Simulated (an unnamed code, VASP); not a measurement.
# Ni: VASP beside the unnamed code

POSCAR

```
Ni
1.0
    0.0000000000      1.7378148000      1.7378148000
    1.7378148000      0.0000000000      1.7378148000
    1.7378148000      1.7378148000      0.0000000000
Ni
1
Direct
    0.0000000000      0.0000000000      0.0000000000
```

File INCAR.step1:

```
  PREC = Accurate
  ENCUT = 600
  ISMEAR = 0
  SIGMA = 0.1
  LREAL = F
  LASPH = T
  NELM = 150
  ISPIN = 2
  MAGMOM = 0.88
  LMAXMIX = 4
  GGA = PE
  ALGO = Normal
  EDIFF = 1E-4
  LWAVE = T
  LCHARG = F
```

File INCAR.step2:

```
  PREC = Accurate
  ENCUT = 600
  EDIFF = 1E-7
  ISMEAR = 0
  SIGMA = 0.1
  LREAL = F
  LASPH = T
  NELM = 150
  ALGO = Normal
  ISIF = 3
  LWAVE = F
  LCHARG = F
  ISPIN = 2
  MAGMOM = 0.88
  LORBIT = 11
  LMAXMIX = 4
  METAGGA = R2SCAN
  LMIXTAU = T
  IBRION = 2
  NSW = 100
  EDIFFG = -0.005
  ISTART = 1
```

KPOINTS

```
Automatic mesh
0
Gamma
  20 20 20
```

Input for the unnamed code:

```yaml
crystal:
  lattice:
    - [0.0, 1.7378148, 1.7378148]
    - [1.7378148, 0.0, 1.7378148]
    - [1.7378148, 1.7378148, 0.0]
  atoms:
    - { symbol: Ni, position: [0.0, 0.0, 0.0], spin: 0.88 }
basis:
  ecutwfc: 500
kpoints:
  mp_grid: { grid: [20, 20, 20] }
hamiltonian:
  xc: r2scan
scf:
  occupations: { method: gaussian, width: 0.1 }
output:
  forces: true
  stress: true
  eigenvalues: true
  populations: true
  write_density: true
  write_potential: true
  elf: true
  volumetric_format: npy
magnetization:
  spin_polarized: true
relax:
  adjacent_minimum: "off"
  f_tol: 0.005
  max_steps: 80
  cell: { stress_tol: 0.05 }
```

Alike in both runs: task relaxation of cell and atoms; functional r2SCAN; k mesh 20 × 20 × 20; occupations gaussian, width 0.1 eV; collinear spin.

```csv
,VASP,unnamed code
version,VASP 6.6.1,unnamed code
potentials or method,"VASP PAW PBE potentials, release 64 (Ni)","scalar-relativistic, plane waves, PAW"
plane-wave cutoff (eV),600,500
valence electrons in the cell,10,18
```

```tsv
	VASP	unnamed code	unnamed code less VASP
gap on the k mesh at the Fermi level, each at its own relaxed structure (eV)	none	none	-
net moment per atom (μB)	0.72	0.75	+0.025
size of the moment on the site where the two differ most (μB)	0.74	0.82	+0.073
relaxed volume (Å³/atom)	10.53	10.52	-0.006
relaxed length of the cell vector where the two differ most in proportion (Å)	2.460	2.460	-0.0005
```

VASP's potentials were made for PBE, not for r2SCAN. Site moments also hang on the region over which each program counts them. A gap of «none» marks a metal or a gap that the smearing closes. VASP's potentials hold 10 valence electrons a cell and the unnamed code's 18, so a difference there can come from the potentials and not from the codes.

Cost of the runs:

- unnamed code: 72 s of wall time on 1 thread (processor not recorded), started by `dft run input.yaml --threads 1 --pin off --max-ram 2560MiB --backend cpu --events-out ev --progress --plain --runs-dir out`.

Each run was timed once on a shared host, so it is rough. The unnamed code's time covers its whole relaxation, of 4 steps. The unnamed code was a development build.
